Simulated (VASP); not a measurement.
# Na (I4/mmm) in VASP: notebook, part 2 of 2

VASP 6.6.1. Earlier steps stand in the parts before.

## Step 3: Single point, PBE (strain +0.030 along x and y, -0.015 along z)

Contents of INCAR:

```
ALGO = Normal ; EDIFF = 1E-7
ENCUT = 520 ; GGA = PE
ISIF = 2 ; ISMEAR = 0
LASPH = T ; LCHARG = T
LELF = T ; LREAL = F
LVHAR = T ; LWAVE = F
NBANDS = 10 ; NELM = 80
PREC = Accurate ; SIGMA = 0.15
```

Contents of KPOINTS:

```
k-points
0
Gamma
  16 16 16
```

Contents of POSCAR:

```
Na
1.0
   -2.1810250000      2.1810250000      2.0857375000
    2.1810250000     -2.1810250000      2.0857375000
    2.1810250000      2.1810250000     -2.0857375000
Na
1
Direct
    0.0000000000      0.0000000000      0.0000000000
```

Potentials or basis: VASP PAW PBE potentials, release 64 (Na_pv).

The run is started by

```sh
cat potpaw_PBE.64/Na_pv/POTCAR > POTCAR
mpirun -np 1 vasp_std > vasp.out
```

OUTCAR:

```text
EDIFF = 1E-7
   ENCUT = 520
   GGA = PE
   ISIF = 2
   ISMEAR = 0
   LASPH = T
   LREAL = F
   NELM = 80
   PREC = Accurate

 ion  position               nearest neighbor table
   1  0.000  0.000  0.000-

  LATTYP: Found a body centered tetragonal cell.
 ALAT       =     4.3620500000
 C/A-ratio  =     0.9563106796

  Lattice vectors:

 A1 = (  -2.1810250000,   2.1810250000,   2.0857375000)
 A2 = (   2.1810250000,  -2.1810250000,   2.0857375000)
 A3 = (   2.1810250000,   2.1810250000,  -2.0857375000)

Analysis of symmetry for initial positions (statically):
=====================================================================
 Subroutine PRICEL returns:
 Original cell was already a primitive cell.

 Routine SETGRP: Setting up the symmetry group for a
 body centered tetragonal supercell.

 Subroutine GETGRP returns: Found 16 space group operations
 (whereof 16 operations were pure point group operations)
 out of a pool of 16 trial point group operations.

The static configuration has the point symmetry D_4h.

Analysis of symmetry for dynamics (positions and initial velocities):
=====================================================================
 Subroutine PRICEL returns:
 Original cell was already a primitive cell.
[... 157 lines left out ...]
 cond. band min:       0.1494034978   @ k =  -0.2500  -0.3125   0.1250
 fundamental gap:      0.0375816271
 Fermi energy:         0.1399058552

 k-point     1 :       0.0000    0.0000    0.0000
  band No.  band energies     occupation
      1     -24.8175      2.00000
      2     -24.8173      2.00000
      3     -24.8173      2.00000
      4      -2.9973      2.00000
      5      11.0121      0.00000
      6      11.6722      0.00000
      7      11.6722      0.00000
      8      12.0826      0.00000
      9      12.5272      0.00000
     10      12.5277      0.00000
[... 287 lines left out ...]
 k-point    24 :      -0.0625    0.0625    0.0000
  band No.  band energies     occupation
      1     -24.8184      2.00000
      2     -24.8178      2.00000
      3     -24.8173      2.00000
      4      -2.9335      2.00000
      5      10.1123      0.00000
      6      11.2551      0.00000
      7      11.3939      0.00000
      8      11.6430      0.00000
      9      12.0892      0.00000
     10      12.6196      0.00000

 [... further k-points ...]
[... 5 lines left out ...]
  --------------------------------------------------------------------------------------
  -------------------------------------------------------------------------------------
  Total       -0.1276066     -0.1276066     -0.1070501      0.0000000     -0.0000000      0.0000000
  in kB       -5.1516096     -5.1516096     -4.3217217      0.0000000     -0.0000000      0.0000000
  external PRESSURE =      -4.8749803 kB  Pullay stress =       0.0000000 kB

 VOLUME and BASIS-vectors are now :
 -----------------------------------------------------------------------------
  energy-cutoff  :      520.00
  volume of cell :       39.69
      direct lattice vectors                 reciprocal lattice vectors
    -2.181025000  2.181025000  2.085737500     0.000000000  0.229250009  0.239723359
     2.181025000 -2.181025000  2.085737500     0.229250009  0.000000000  0.239723359
     2.181025000  2.181025000 -2.085737500     0.229250009  0.229250009  0.000000000

 POSITION                                       TOTAL-FORCE (eV/Angst)
 -----------------------------------------------------------------------------------
      0.00000      0.00000      0.00000        -0.000000      0.000000      0.000000
 -----------------------------------------------------------------------------------
    total drift:                               -0.000000     -0.000000     -0.000000

  FREE ENERGIE OF THE ION-ELECTRON SYSTEM (eV)
  ---------------------------------------------------
  free  energy   TOTEN  =        -1.3096061166 eV

  energy  without entropy=       -1.3043385510  energy(sigma->0) =       -1.30697233
```

OSZICAR:

```text
N       E                     dE             d eps       ncg     rms          rms(c)
DAV:   1     0.282028233196E+02    0.28203E+02   -0.37447E+03  6998   0.572E+02
DAV:   2    -0.705532951560E+00   -0.28908E+02   -0.28785E+02  7218   0.147E+02
DAV:   3    -0.130490027425E+01   -0.59937E+00   -0.59898E+00  8592   0.233E+01
DAV:   4    -0.130994484792E+01   -0.50446E-02   -0.50442E-02  8192   0.209E+00
DAV:   5    -0.131002284570E+01   -0.77998E-04   -0.77997E-04  8024   0.255E-01    0.202E-01
DAV:   6    -0.130978129047E+01    0.24156E-03   -0.48758E-04  8172   0.264E-01    0.136E-01
DAV:   7    -0.130961367577E+01    0.16761E-03   -0.10116E-03  7784   0.315E-01    0.156E-02
DAV:   8    -0.130960556084E+01    0.81149E-05   -0.47674E-05  8484   0.113E-01    0.242E-03
DAV:   9    -0.130960600727E+01   -0.44643E-06   -0.25855E-07  7844   0.532E-03    0.110E-03
DAV:  10    -0.130960613265E+01   -0.12538E-06   -0.56758E-08  7764   0.193E-03    0.143E-04
DAV:  11    -0.130960611656E+01    0.16094E-07   -0.12071E-09  4044   0.334E-04
   1 F= -.13096061E+01 E0= -.13069723E+01  d E =-.526757E-02
```

Run time: 33 s. Hardware: 1 thread of Intel Xeon 6975P-C (Granite Rapids), shared host; peak memory 0.24 GiB.

What came out:

| Quantity | Value |
| --- | --- |
| Free energy | -1.3096 eV |
| Pressure | -0.5 GPa |
| Band gap on the k mesh | zero (an odd number of electrons rules out a gap without spin polarisation) |

Stress tensor (GPa, compression positive):
```
-0.52  0.00  0.00
 0.00 -0.52  0.00
 0.00  0.00 -0.43
```

Levels at points of the mesh, in eV from the Fermi level:
| k point | band 1 | band 2 | band 3 | band 4 | band 5 | band 6 | band 7 |
| --- | --- | --- | --- | --- | --- | --- | --- |
| (0.00, 0.00, 0.00) | -24.96 | -24.96 | -24.96 | -3.14 | 10.87 | 11.53 | 11.53 |
| (0.50, 0.00, 0.00) | -24.99 | -24.97 | -24.96 | 0.80 | 1.22 | 7.76 | 8.53 |
| (0.50, 0.50, 0.00) | -24.99 | -24.97 | -24.96 | 0.64 | 1.01 | 8.31 | 9.08 |
| (0.50, 0.50, 0.50) | -24.98 | -24.98 | -24.98 | 4.23 | 4.43 | 4.43 | 4.55 |

Caveat: the cell differs from its parent crystal (strain +0.030 along x and y, -0.015 along z).

The gap in the log of VASP goes by the Fermi energy; the results here count the filled bands.